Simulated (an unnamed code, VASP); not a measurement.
**Zr3W4Se: VASP beside the unnamed code**

The input INCAR:

```
SYSTEM = Zr3W4Se
ALGO = Normal ; EDIFF = 1E-7
EDIFFG = -0.08 ; ENCUT = 600
GGA = PE ; IBRION = 2
ISIF = 3 ; ISMEAR = 0
LASPH = .TRUE. ; LCHARG = .FALSE.
LREAL = .FALSE. ; LWAVE = .FALSE.
NELM = 80 ; NSW = 36
PREC = Accurate ; SIGMA = 0.2
```

Contents of KPOINTS:

```
k-points
0
G
  5 5 2
  0 0 0
```

The input POSCAR:

```
Zr3W4Se
1.0
    3.2400000000      0.0000000000      0.0000000000
    0.0000000000      3.2400000000      0.0000000000
    0.0000000000      0.0000000000     13.5000000000
Zr W Se
3 4 1
Direct
    0.0000000000      0.0000000000      0.5000000000
    0.5000000000      0.5000000000      0.8650000000
    0.5000000000      0.5000000000      0.1350000000
    0.0000000000      0.0000000000      0.2700000000
    0.5000000000      0.5000000000      0.3850000000
    0.5000000000      0.5000000000      0.6150000000
    0.0000000000      0.0000000000      0.7300000000
    0.0000000000      0.0000000000      0.0000000000
```

Input for the unnamed code:

```yaml
crystal:
  lattice:
    - [3.24, 0.0, 0.0]
    - [0.0, 3.24, 0.0]
    - [0.0, 0.0, 13.5]
  atoms:
    - { symbol: Zr, position: [0.0, 0.0, 0.5] }
    - { symbol: Zr, position: [0.5, 0.5, 0.865] }
    - { symbol: Zr, position: [0.5, 0.5, 0.135] }
    - { symbol: W, position: [0.0, 0.0, 0.27] }
    - { symbol: W, position: [0.5, 0.5, 0.385] }
    - { symbol: W, position: [0.5, 0.5, 0.615] }
    - { symbol: W, position: [0.0, 0.0, 0.73] }
    - { symbol: Se, position: [0.0, 0.0, 0.0] }
basis:
  ecutwfc: 420
kpoints:
  mp_grid: { grid: [5, 5, 2] }
hamiltonian:
  xc: pbe
scf:
  occupations: { method: gaussian, width: 0.2 }
  lower_state_search: "off"
output:
  forces: true
  stress: true
  eigenvalues: true
relax:
  adjacent_minimum: "off"
  f_tol: 0.08
  max_steps: 16
  cell: { stress_tol: 0.8 }
```

Alike in both runs: task relaxation of cell and atoms; functional PBE; k mesh 5 × 5 × 2; occupations gaussian, width 0.2 eV; no spin polarisation.

|  | VASP | unnamed code |
| --- | --- | --- |
| version | VASP 6.6.1 | unnamed code |
| potentials or method | VASP PAW PBE potentials, release 64 (Zr_sv, W_sv, Se) | scalar-relativistic, plane waves, PAW |
| plane-wave cutoff (eV) | 600 | 420 |
| valence electrons in the cell | 98 | 108 |

VASP gave:

- gap on the k mesh at the Fermi level, each at its own relaxed structure (eV): none
- relaxed volume (Å³/atom): 18.60
- relaxed length of the cell vector where the two differ most in proportion (Å): 3.251

**Question.** Which values does the unnamed code return?

**Answer.** gap on the k mesh at the Fermi level, each at its own relaxed structure (eV): none; relaxed volume (Å³/atom): 18.56; relaxed length of the cell vector where the two differ most in proportion (Å): 3.247.

A gap of «none» marks a metal or a gap that the smearing closes. VASP's potentials hold 98 valence electrons a cell and the unnamed code's 108, so a difference there can come from the potentials and not from the codes.

The k mesh is coarse, so the values compare programs but aren't converged. Neither program's run includes spin-orbit coupling.

Cost of the runs:

- unnamed code: 31 s of wall time on 1 thread of an Intel Xeon 6975P-C (Granite Rapids), started by `dft run input.yaml --threads 1 --pin off --max-ram 2560MiB --backend cpu --events-out ev --progress --plain --runs-dir out`.

Each run was timed once on a shared host, so it is rough. The unnamed code's time covers its whole relaxation, of 5 steps. The unnamed code was a development build.
